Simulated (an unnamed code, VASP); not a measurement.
## Two plane-wave programs on Ga2S

```
Ga S
1.0
     3.24509   -1.87374    0.00686
     3.24509    1.87374    0.00686
    -0.01050    0.00000    4.95510
Ga S
2 1
Direct
  0.33334 0.33334 0.68736
  0.66666 0.66666 0.31264
  0.00000 0.00000 0.00000
```

Change from the starting cell: species swapped into the Te2Au type (C2/m, No. 12).

Alike in both runs: functional PBE; k mesh 10 × 10 × 8; occupations gaussian, width 0.1 eV; no spin polarisation.

The unnamed code relaxed the structure, and its values are those at the end. VASP's run is a single point on that final structure, the one shown.

```csv
,VASP,unnamed code
version,VASP 6.6.1,unnamed code
potentials or method,"VASP PAW PBE potentials, release 64 (Ga_d, S)","scalar-relativistic, plane waves, PAW"
plane-wave cutoff (eV),520,420
valence electrons in the cell,32,32
```

|  | VASP | unnamed code | unnamed code less VASP |
| --- | --- | --- | --- |
| gap on the k mesh at the Fermi level (eV) | none | none | - |
| pressure (GPa) | 0.1 | 0.0 | -0.07 |
| rms of the force components (eV/Å) | 0.004 | 0.001 | -0.0028 |

A gap of «none» marks a metal or a gap that the smearing closes. The functional is the same, so the differences come from potentials, cutoffs and numerics.

How long it took:

- unnamed code: 51 s of wall time on 1 thread of an Intel Xeon 6975P-C (Granite Rapids), started by `dft run input.yaml --threads 1 --pin off --max-ram 2560MiB --backend cpu --events-out ev --progress --plain --runs-dir out`.

Each time is that of a single run on a shared host, so it is rough. The unnamed code's time covers its whole relaxation, of 7 steps. The unnamed code was a development build.
